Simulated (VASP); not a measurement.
# As (Cmce) in VASP: a series of runs

The runs below take As through single point, with LDA, PBE.

All numbers are computed with VASP 6.6.1; they aren't measurements. Logs are shortened: lines on timing, memory, paths and dates and some standing lists are left out, and cuts for length are marked.

## 1. The cell of the first run

It takes space group Cmce (No. 64, orthorhombic). Conventional cell: a = 3.575 Å, b = 10.775 Å, c = 4.379 Å, α = 90.00°, β = 90.00°, γ = 90.00°. As (site symmetry m) has 5 As at 2.43 to 3.25 Å within 3.3 Å.

## 2. Single point, LDA

The input, INCAR:

```
SYSTEM = As
ALGO = Normal
EDIFF = 1E-6
ENCUT = 510
GGA_COMPAT = .FALSE.
ISIF = 2
ISMEAR = -1
LASPH = .TRUE.
LCHARG = .FALSE.
LREAL = .FALSE.
LWAVE = .FALSE.
NBANDS = 38
NELM = 120
PREC = Accurate
SIGMA = 0.05
```

The input, KPOINTS:

```
k-points
0
G
  8 8 6
  0 0 0
```

The input, POSCAR:

```
As
1.0
    1.7877446484     -5.3877235979      0.0000000000
    1.7877446484      5.3877235979      0.0000000000
    0.0000000000      0.0000000000      4.3787499060
As
4
Direct
    0.3900000000      0.6100000000      0.5600000000
    0.8900000000      0.1100000000      0.9400000000
    0.6100000000      0.3900000000      0.4400000000
    0.1100000000      0.8900000000      0.0600000000
```

Potentials or basis: VASP PAW LDA potentials, release 64 (As_d).

Started as:

```
$ cat potpaw_LDA.64/As_d/POTCAR > POTCAR
$ mpirun -np 1 vasp_std > vasp.out
```

OUTCAR:

```text
SYSTEM = As
   EDIFF = 1E-6
   ENCUT = 510
   ISIF = 2
   ISMEAR = -1
   LASPH = .TRUE.
   LREAL = .FALSE.
   NELM = 120
   PREC = Accurate

 ion  position               nearest neighbor table
   1  0.390  0.610  0.560-   3 2.43   2 2.44   2 2.44
   2  0.890  0.110  0.940-   4 2.43   1 2.44   1 2.44
   3  0.610  0.390  0.440-   1 2.43   4 2.44   4 2.44
   4  0.110  0.890  0.060-   2 2.43   3 2.44   3 2.44

  LATTYP: Found a base centered orthorhombic cell.
 ALAT       =     3.5754892968
 B/A-ratio  =     3.0136986301
 C/A-ratio  =     1.2246575343

  Lattice vectors:

 A1 = (   1.7877446484,  -5.3877235979,   0.0000000000)
 A2 = (   1.7877446484,   5.3877235979,   0.0000000000)
 A3 = (   0.0000000000,   0.0000000000,   4.3787499060)

Analysis of symmetry for initial positions (statically):
=====================================================================
 Subroutine PRICEL returns:
 Original cell was already a primitive cell.

 Routine SETGRP: Setting up the symmetry group for a
 base centered orthorhombic supercell.

 Subroutine GETGRP returns: Found  8 space group operations
 (whereof  4 operations were pure point group operations)
 out of a pool of  8 trial point group operations.

The static configuration has the point symmetry C_2h.
 The point group associated with its full space group is D_2h.

Analysis of symmetry for dynamics (positions and initial velocities):
=====================================================================
 Subroutine PRICEL returns:
 Original cell was already a primitive cell.

 Routine SETGRP: Setting up the symmetry group for a
 base centered orthorhombic supercell.

 Subroutine GETGRP returns: Found  8 space group operations
 (whereof  4 operations were pure point group operations)
 out of a pool of  8 trial point group operations.

The dynamic configuration has the point symmetry C_2h.
 The point group associated with its full space group is D_2h.

 Subroutine INISYM returns: Found  8 space group operations
 (whereof  4 operations are pure point group operations),
 and found     1 'primitive' translations

----------------------------------------------------------------------------------------

                                     Primitive cell

  volume of cell :      84.3511

  direct lattice vectors                    reciprocal lattice vectors
     1.787744648 -5.387723598  0.000000000     0.279682001 -0.092803573  0.000000000
     1.787744648  5.387723598  0.000000000     0.279682001  0.092803573  0.000000000
     0.000000000  0.000000000  4.378749906     0.000000000  0.000000000  0.228375683

  length of vectors
     5.676583171  5.676583171  4.378749906     0.294676984  0.294676984  0.228375683

  position of ions in fractional coordinates (direct lattice)
     0.390000000  0.610000000  0.560000000
     0.890000000  0.110000000  0.940000000
     0.610000000  0.390000000  0.440000000
     0.110000000  0.890000000  0.060000000

  ion indices of the primitive-cell ions
   primitive index   ion index
                 1           1
                 2           2
                 3           3
                 4           4

----------------------------------------------------------------------------------------

 KPOINTS: k-points

Automatic generation of k-mesh.
 Grid dimensions read from file:
 generate k-points for:    8    8    6

 Generating k-lattice:

  Cartesian coordinates                     Fractional coordinates (reciprocal lattice)
     0.034960250 -0.011600447  0.000000000     0.125000000  0.000000000  0.000000000
     0.034960250  0.011600447  0.000000000     0.000000000  0.125000000  0.000000000
     0.000000000  0.000000000  0.038062614     0.000000000  0.000000000  0.166666667

  Length of vectors
     0.036834623  0.036834623  0.038062614

  Shift w.r.t. Gamma in fractional coordinates (k-lattice)
     0.000000000  0.000000000  0.000000000

 Subroutine IBZKPT returns following result:
 ===========================================

 Found     84 irreducible k-points:

 Following reciprocal coordinates:
            Coordinates               Weight
  0.000000  0.000000  0.000000      1.000000
  0.125000 -0.000000  0.000000      4.000000
  0.250000 -0.000000  0.000000      4.000000
  0.375000  0.000000  0.000000      4.000000
  0.500000 -0.000000  0.000000      2.000000
  0.125000  0.125000  0.000000      2.000000
[... 16 lines left out ...]
  0.125000 -0.000000  0.166667      8.000000
  0.250000 -0.000000  0.166667      8.000000
 [... further k-points ...]
   k-points           NKPTS =     84   k-points in BZ     NKDIM =     84   number of bands    NBANDS=     38
   number of dos      NEDOS =    301   number of ions     NIONS =      4
   total plane-waves  NPLWV =  56448
   dimension x,y,z NGX =    42 NGY =   42 NGZ =   32
   dimension x,y,z NGXF=    84 NGYF=   84 NGZF=   64
   ions per type =               4
   NGX,Y,Z   is equivalent  to a cutoff of  12.30, 12.30, 12.15 a.u.
   NGXF,Y,Z  is equivalent  to a cutoff of  24.60, 24.60, 24.30 a.u.
 SYSTEM =  As
   PREC   = accura    normal or accurate (medium, high low for compatibility)
   ISTART =      0    job   : 0-new  1-cont  2-samecut
   ICHARG =      2    charge: 1-file 2-atom 10-const
   ISPIN  =      1    spin polarized calculation?
   LNONCOLLINEAR =      F non collinear calculations
   LSORBIT =      F    spin-orbit coupling
   LASPH  =      T    aspherical Exc in radial PAW
   ENCUT  =  510.0 eV  37.48 Ry    6.12 a.u.  10.45 10.45  8.06*2*pi/ulx,y,z
   NELM   =    120;   NELMIN=  2; NELMDL= -5     # of ELM steps
   EDIFF  = 0.1E-05   stopping-criterion for ELM
   LREAL  =      F    real-space projection
   EDIFFG = 0.1E-04   stopping-criterion for IOM
   NSW    =      0    number of steps for IOM
   IBRION =     -1    ionic relax: 0-MD 1-quasi-New 2-CG
   NFREE  =      0    steps in history (QN), initial steepest desc. (CG)
   ISIF   =      2    stress and relaxation
   ISYM   =      2    0-nonsym 1-usesym 2-fastsym
   POTIM  = 0.5000    time-step for ionic-motion
   TEBEG  =    0.0;   TEEND  =   0.0 temperature during run
   PSTRESS=    0.0 pullay stress
   NELECT =      60.0000    total number of electrons
   NUPDOWN=      -1.0000    fix difference up-down
   EMIN   =  10.00;   EMAX   =-10.00  energy-range for DOS
   EFERMI =   0.00;   METHOD = LEGACY
   ISMEAR =    -1;   SIGMA  =   0.05  broadening in eV -4-tet -1-fermi 0-gaus
   EFERMI_NEDOS =   21; number of points for ismear=-14 and -15
   IALGO  =     38    algorithm
   IMIX   =      4    mixing-type and parameters
     AMIX     =   0.40;   BMIX     =  1.00
     AMIX_MAG =   1.60;   BMIX_MAG =  1.00
  volume/ion in A,a.u.               =      21.09       142.31
  Fermi-wavevector in a.u.,A,eV,Ry     =   1.461375  2.761598 29.056823  2.135616
  Thomas-Fermi vector in A             =   2.577714
   LORBIT       =      0    0 simple, 1 ext, 2 COOP (PROOUT), +10 PAW based schemes
   GGA     = CA    functional components
   LHFCALC =     F    Hartree Fock is set to
   AEXX    =    0.0000 exact exchange contribution
   IVDW    =     0    specifies the selected vdW correction
   LEPSILON=     F    determine dielectric tensor
   LRPA    =     F    only Hartree local field effects (RPA)
 non-spin polarized calculation
  energy-cutoff  :      510.00
  volume of cell :       84.35
 maximum number of plane-waves:      2230
 NGX is ok and might be reduce to    42

 number of electron      59.9999994 magnetization

 Free energy of the ion-electron system (eV)
  ---------------------------------------------------
  ext. energy  EPLUGINS =         0.00000000
  ---------------------------------------------------
  free energy    TOTEN  =       -21.30613216 eV

  energy without entropy =      -21.30205069  energy(sigma->0) =      -21.30409142

 E-fermi :   3.6883     XC(G=0): -11.0664

 val. band max:        3.6848756294   @ k =   0.5000   0.3750   0.0000
 cond. band min:       3.7310456386   @ k =  -0.3750   0.3750   0.0000
 fundamental gap:      0.0461700093
 Fermi energy:         3.6883035599

 k-point     1 :       0.0000    0.0000    0.0000
  band No.  band energies     occupation
      1     -32.5263      2.00000
      2     -32.5241      2.00000
      3     -32.5071      2.00000
      4     -32.4713      2.00000
      5     -32.4631      2.00000
      6     -32.4317      2.00000
[... 30 lines left out ...]
     37      10.8838      0.00000
     38      11.1178      0.00000

 k-point     2 :       0.1250   -0.0000    0.0000
  band No.  band energies     occupation
      1     -32.5236      2.00000
      2     -32.5191      2.00000
      3     -32.5063      2.00000
      4     -32.4681      2.00000
      5     -32.4597      2.00000
      6     -32.4359      2.00000
[... 30 lines left out ...]
     37       9.7414      0.00000
     38      10.8168      0.00000

 k-point     3 :       0.2500   -0.0000    0.0000
  band No.  band energies     occupation
      1     -32.5163      2.00000
      2     -32.5048      2.00000
      3     -32.5042      2.00000
      4     -32.4615      2.00000
      5     -32.4511      2.00000
      6     -32.4347      2.00000
[... 30 lines left out ...]
     37       9.9137      0.00000
     38      10.7145      0.00000

 k-point     4 :       0.3750    0.0000    0.0000
  band No.  band energies     occupation
      1     -32.5078      2.00000
      2     -32.5022      2.00000
      3     -32.4829      2.00000
      4     -32.4557      2.00000
      5     -32.4411      2.00000
      6     -32.4365      2.00000
[... 30 lines left out ...]
     37      11.0082      0.00000
     38      11.2877      0.00000
[... 703 lines left out ...]
      4     -32.4723      2.00000
      5     -32.4626      2.00000
      6     -32.4400      2.00000
[... 30 lines left out ...]
     37      10.4622      0.00000
     38      11.3591      0.00000

 k-point    23 :       0.1250   -0.0000    0.1667
  band No.  band energies     occupation
      1     -32.5218      2.00000
      2     -32.5184      2.00000
      3     -32.5027      2.00000
      4     -32.4695      2.00000
      5     -32.4594      2.00000
      6     -32.4403      2.00000
[... 30 lines left out ...]
     37      10.5322      0.00000
     38      11.2011      0.00000

 k-point    24 :       0.2500   -0.0000    0.1667
  band No.  band energies     occupation
      1     -32.5152      2.00000
      2     -32.5098      2.00000
      3     -32.4961      2.00000
      4     -32.4639      2.00000
      5     -32.4512      2.00000
      6     -32.4379      2.00000
[... 30 lines left out ...]
     37       9.9643      0.00000
     38      11.2829      0.00000

 [... further k-points ...]
[... 5 lines left out ...]
  --------------------------------------------------------------------------------------
  -------------------------------------------------------------------------------------
  Total        2.2890105      1.7259051      0.9996439      0.0000000     -0.0000000      0.0000000
  in kB       43.4777879     32.7820851     18.9873761      0.0000000     -0.0000000      0.0000000
  external PRESSURE =      31.7490831 kB  Pullay stress =       0.0000000 kB

 VOLUME and BASIS-vectors are now :
 -----------------------------------------------------------------------------
  energy-cutoff  :      510.00
  volume of cell :       84.35
      direct lattice vectors                 reciprocal lattice vectors
     1.787744648 -5.387723598  0.000000000     0.279682001 -0.092803573  0.000000000
     1.787744648  5.387723598  0.000000000     0.279682001  0.092803573  0.000000000
     0.000000000  0.000000000  4.378749906     0.000000000  0.000000000  0.228375683

 POSITION                                       TOTAL-FORCE (eV/Angst)
 -----------------------------------------------------------------------------------
      1.78774      1.18530      2.45210         0.000000      0.405790     -0.171490
      1.78774     -4.20242      4.11602         0.000000      0.405790      0.171490
      1.78774     -1.18530      1.92665         0.000000     -0.405790      0.171490
      1.78774      4.20242      0.26272         0.000000     -0.405790     -0.171490
 -----------------------------------------------------------------------------------
    total drift:                               -0.000000     -0.000000     -0.000000

  FREE ENERGIE OF THE ION-ELECTRON SYSTEM (eV)
  ---------------------------------------------------
  free  energy   TOTEN  =       -21.3061321563 eV

  energy  without entropy=      -21.3020506856  energy(sigma->0) =      -21.30409142
```

It took 2.4 min on 1 thread of Intel Xeon 6975P-C (Granite Rapids), shared host; peak memory 0.3 GiB.

What came out:

| Quantity | Value |
| --- | --- |
| Free energy | -21.3061 eV |
| Pressure | 3.2 GPa |
| Largest force | 0.441 eV/Å |
| Band gap on the k mesh | zero (bands 30 and 31 overlap by 0.09 eV) |

Forces in eV/Å, atoms in the order of the input:
```
As   0.000  0.406 -0.171
As   0.000  0.406  0.171
As   0.000 -0.406  0.171
As   0.000 -0.406 -0.171
```

Levels at points of the mesh, in eV from the Fermi level:
```csv
k point,band 28,band 29,band 30,band 31,band 32,band 33
"(0.00, 0.00, 0.00)",-2.39,-1.95,-1.11,1.96,1.99,2.55
"(0.50, 0.00, 0.00)",-2.60,-2.49,-2.49,0.79,0.79,1.03
"(0.50, 0.50, 0.00)",-1.77,-1.29,-0.45,0.24,1.85,2.52
"(0.00, 0.00, 0.50)",-2.07,-0.58,-0.58,1.16,1.16,2.12
"(0.50, 0.00, 0.50)",-4.95,-1.90,-1.90,1.96,1.96,4.86
"(0.50, 0.50, 0.50)",-1.91,-1.12,-1.12,1.46,1.46,2.00
```

Caveat: the cell stands under pressure.

## 3. Single point, PBE

This run uses another cell than the first one, of 22.88 Å³/atom.

The input, INCAR:

```
PREC = Accurate
ENCUT = 510
EDIFF = 1E-6
ISMEAR = -1
SIGMA = 0.05
LREAL = False
LASPH = True
NELM = 120
ALGO = Normal
ISIF = 2
LWAVE = False
LCHARG = True
GGA = PE
LELF = True
LVHAR = True
NBANDS = 38
GGA_COMPAT = False
```

The input, KPOINTS:

```
Automatic mesh
0
Gamma
  8 8 6
```

The input, POSCAR:

```
As
1.0
    1.8370864449     -5.5364249026      0.0000000000
    1.8370864449      5.5364249026      0.0000000000
    0.0000000000      0.0000000000      4.4996035117
As
4
Direct
    0.3900000000      0.6100000000      0.5600000000
    0.8900000000      0.1100000000      0.9400000000
    0.6100000000      0.3900000000      0.4400000000
    0.1100000000      0.8900000000      0.0600000000
```

Potentials or basis: VASP PAW PBE potentials, release 64 (As_d).

Started as:

```
$ cat potpaw_PBE.64/As_d/POTCAR > POTCAR
$ mpirun -np 1 vasp_std > vasp.out
```

OUTCAR:

```text
PREC = Accurate
   ENCUT = 510
   EDIFF = 1E-6
   ISMEAR = -1
   LREAL = False
   LASPH = True
   NELM = 120
   ISIF = 2
   GGA = PE

 ion  position               nearest neighbor table
   1  0.390  0.610  0.560-   3 2.50   2 2.51   2 2.51
   2  0.890  0.110  0.940-   4 2.50   1 2.51   1 2.51
   3  0.610  0.390  0.440-   1 2.50   4 2.51   4 2.51
   4  0.110  0.890  0.060-   2 2.50   3 2.51   3 2.51

  LATTYP: Found a base centered orthorhombic cell.
[... 204 lines left out ...]
      6     -32.8934      2.00000
[... 973 lines left out ...]
     37       9.2925      0.00000
     38      10.4970      0.00000

 [... further k-points ...]
[... 5 lines left out ...]
  --------------------------------------------------------------------------------------
  -------------------------------------------------------------------------------------
  Total        1.4334734      0.8992424      0.5994019      0.0000000      0.0000000      0.0000000
  in kB       25.0920983     15.7407028     10.4921723      0.0000000      0.0000000      0.0000000
  external PRESSURE =      17.1083245 kB  Pullay stress =       0.0000000 kB

 VOLUME and BASIS-vectors are now :
 -----------------------------------------------------------------------------
  energy-cutoff  :      510.00
  volume of cell :       91.53
      direct lattice vectors                 reciprocal lattice vectors
     1.837086445 -5.536424903  0.000000000     0.272170099 -0.090310987  0.000000000
     1.837086445  5.536424903  0.000000000     0.272170099  0.090310987  0.000000000
     0.000000000  0.000000000  4.499603512     0.000000000  0.000000000  0.222241804

 POSITION                                       TOTAL-FORCE (eV/Angst)
 -----------------------------------------------------------------------------------
      1.83709      1.21801      2.51978         0.000000      0.009615      0.136130
      1.83709     -4.31841      4.22963         0.000000      0.009615     -0.136130
      1.83709     -1.21801      1.97983         0.000000     -0.009615     -0.136130
      1.83709      4.31841      0.26998         0.000000     -0.009615      0.136130
 -----------------------------------------------------------------------------------
    total drift:                               -0.000000      0.000000     -0.000000

  FREE ENERGIE OF THE ION-ELECTRON SYSTEM (eV)
  ---------------------------------------------------
  free  energy   TOTEN  =       -18.6160641185 eV

  energy  without entropy=      -18.6138388181  energy(sigma->0) =      -18.61495147
```

Wall time 9.9 min (1 thread of AMD EPYC, shared host); peak memory 0.35 GiB.

Results:

| Property | Result |
| --- | --- |
| Free energy | -18.6161 eV |
| Pressure | 1.7 GPa |
| Largest force | 0.136 eV/Å |

Forces in eV/Å, atoms in the order of the input:
```
As   0.000  0.010  0.136
As   0.000  0.010 -0.136
As   0.000 -0.010 -0.136
As   0.000 -0.010  0.136
```

The gap in the log of VASP goes by the Fermi energy; the results here count the filled bands.